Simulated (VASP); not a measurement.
Runs of VASP 6.6.1 on Cr. The structure is that of space group Im-3m (No. 229), or close to it. The cells are those of the table. 

| cell | gap on the mesh (eV) | pressure (GPa) | moment (μB) |
| --- | --- | --- | --- |
| a = 2.808 Å, 2 atoms | none | (a) | 0.00 |
| a = 2.778 Å, 2 atoms | none | 22.8 | 0.00 |
| a = 2.923 Å, 2 atoms | none | -8.9 | 0.00 |
| a = 2.950 Å, 2 atoms | none | -11.9 | 0.00 |

Alike in all rows: task single point; level PBE; potentials or basis VASP PAW PBE potentials, release 64 (Cr_pv); spin collinear, antiferromagnetic start; k mesh 20 × 20 × 20; cutoff (eV) 500; smearing gaussian 0.03 eV.

Question: Estimate the missing entries.

Answer: (a) 13.5.

Caveats: the antiferromagnetic order is the one typed at the start, and another may lie lower (at least some runs); the cell stands under pressure (at least some runs); an empty level that is flat over the whole mesh can mark a ghost state of the potentials, or a narrow d or f band (at least some runs); the cell stands under tension (at least some runs).

A gap of «none» marks levels without a gap at the run's occupations.

Timing: 4 timed runs behind this (PBE single point; inputs of 2 atoms) took 2.8 to 9 min of wall time each, on one MPI rank of virtual AMD Turin. Launch command: `mpirun -np 1 vasp_std > vasp.out`. The machines were shared with other jobs, which can slow a run.
